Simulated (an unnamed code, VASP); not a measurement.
**InGa2N3: VASP beside the unnamed code**

```
In Ga N
1.0
    -3.05724    3.05724    3.42973
     3.05724   -3.05724    3.42973
     3.05724    3.05724   -3.42973
In Ga N
1 2 3
Direct
  0.50000 0.50000 0.00000
  0.75000 0.25000 0.50000
  0.25000 0.75000 0.50000
  0.00000 0.00000 0.00000
  0.50000 0.00000 0.50000
  0.00000 0.50000 0.50000
```

Alike in both runs: functional PBE; k mesh 10 × 10 × 10; occupations gaussian, width 0.1 eV; collinear spin.

The unnamed code relaxed the structure, and its values are those at the end. VASP's run is a single point on that final structure, the one shown.

|  | VASP | unnamed code |
| --- | --- | --- |
| version | VASP 6.6.1 | unnamed code |
| potentials or method | VASP PAW PBE potentials, release 64 (In_d, Ga_d, N) | scalar-relativistic, plane waves, PAW |
| plane-wave cutoff (eV) | 520 | 420 |
| valence electrons in the cell | 54 | 54 |

The unnamed code gave:

```
gap on the k mesh at the Fermi level (eV)                     : none
pressure (GPa)                                                : 0.0
net moment per atom (μB)                                      : 0.34
size of the moment on the site where the two differ most (μB) : 2.10
```

Problem. Which values does VASP return?

Solution. gap on the k mesh at the Fermi level (eV): none; pressure (GPa): -0.3; net moment per atom (μB): 0.34; size of the moment on the site where the two differ most (μB): 1.48.

Site moments also hang on the region over which each program counts them. A gap of «none» marks a metal or a gap that the smearing closes.

Cost of the runs:

- unnamed code: 237 s of wall time on 1 thread of an AMD EPYC 7R43 (Zen 3), started by `dft run input.yaml --threads 1 --pin off --max-ram 2560MiB --backend cpu --events-out ev --progress --plain --runs-dir out`.

Each time is that of a single run on a host shared with other jobs, which can slow it. The unnamed code's time covers its whole relaxation, of 4 steps. The unnamed code was a development build.
